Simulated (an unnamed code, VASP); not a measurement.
Two plane-wave programs on Nb3WC4

```
Nb W C
1.0
    -0.00061    0.00017    3.15645
     3.15531   -4.44487   -0.00093
     3.15362    4.44357   -0.00080
Nb W C
3 1 4
Direct
  0.50018 0.99919 0.50077
  0.49977 0.50072 0.99978
  0.99961 0.00607 0.00818
  0.00042 0.49410 0.49123
  0.00000 0.25256 0.74780
  0.50003 0.74482 0.74483
  0.50003 0.25459 0.25478
  0.99997 0.74795 0.25263
```

Change from the starting cell: cell x1, atoms moved at random (sigma 0.05 Å) and cell strained at random (1.5 %), then relaxed without symmetry.

Alike in both runs: functional PBE; k mesh 8 × 4 × 4; occupations gaussian, width 0.2 eV; no spin polarisation.

The unnamed code relaxed the structure, and its values are those at the end. VASP's run is a single point on that final structure, the one shown.

|  | VASP | unnamed code |
| --- | --- | --- |
| version | VASP 6.6.1 | unnamed code |
| potentials or method | VASP PAW PBE potentials, release 64 (Nb_sv, W_sv, C) | scalar-relativistic, plane waves, PAW |
| plane-wave cutoff (eV) | 520 | 420 |
| valence electrons in the cell | 69 | 69 |

```tsv
	VASP	unnamed code	unnamed code less VASP
gap on the k mesh at the Fermi level (eV)	none	none	-
pressure (GPa)	-0.2	0.0	+0.19
rms of the force components (eV/Å)	0.013	0.004	-0.0093
```

A gap of «none» marks a metal or a gap that the smearing closes.

Spin-orbit coupling is off throughout.

Cost of the runs:

|  | unnamed code | VASP |
| --- | --- | --- |
| wall time | 5.0 min | not given |
| run on | 1 thread | 1 core |
| processor | Arm Neoverse V2 | Intel Xeon Platinum 8175M (Skylake/Cascade Lake) |
| launch command | `dft run input.yaml --threads 1 --pin off --max-ram 2560MiB --backend cpu --events-out ev --progress --plain --runs-dir out` | `mpirun -np 1 vasp_std > vasp.out` |

Each time is that of a single run on a host shared with other jobs, which can slow it. The unnamed code's time covers its whole relaxation, of 13 steps. The unnamed code was a development build. These times show the scale of the cost.
